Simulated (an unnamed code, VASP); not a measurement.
**Two plane-wave programs on Mo2H**

```
Mo H
1.0
     2.31448   -1.54888   -0.07573
     2.31448    1.54888   -0.07573
    -0.59288    0.00000    4.75204
Mo H
2 1
Direct
  0.79663 0.79663 0.73028
  0.20337 0.20337 0.26972
  0.50000 0.50000 0.00000
```

Alike in both runs: functional PBE; k mesh 16 × 16 × 10; occupations gaussian, width 0.1 eV; no spin polarisation.

The unnamed code relaxed the structure, and its values are those at the end. VASP's run is a single point on that final structure, the one shown.

|  | VASP | unnamed code |
| --- | --- | --- |
| version | VASP 6.6.1 | unnamed code |
| potentials or method | VASP PAW PBE potentials, release 64 (Mo_sv, H), cutoff 520 eV | scalar-relativistic, plane waves, PAW |
| valence electrons in the cell | 29 | 29 |

The unnamed code gave:

| Quantity | Value |
| --- | --- |
| gap on the k mesh at the Fermi level (eV) | none |
| pressure (GPa) | 0.0 |
| rms of the force components (eV/Å) | 0.002 |

Question: Which values does VASP return?

Answer: gap on the k mesh at the Fermi level (eV): none; pressure (GPa): 0.4; rms of the force components (eV/Å): 0.003.

A gap of «none» marks a metal or a gap that the smearing closes. With one functional, cell and mesh, what is left measures potentials, basis and numerics.

How long it took:

- unnamed code: 101 s of wall time on 1 thread (processor not recorded), started by `dft run input.yaml --threads 1 --pin off --max-ram 1331MiB --backend cpu --events-out ev --progress --plain --runs-dir out`.

Each time is that of a single run on a host shared with other jobs, which can slow it. The unnamed code's time covers its whole relaxation, of 6 steps. The unnamed code was a development build. These times show the scale of the cost.
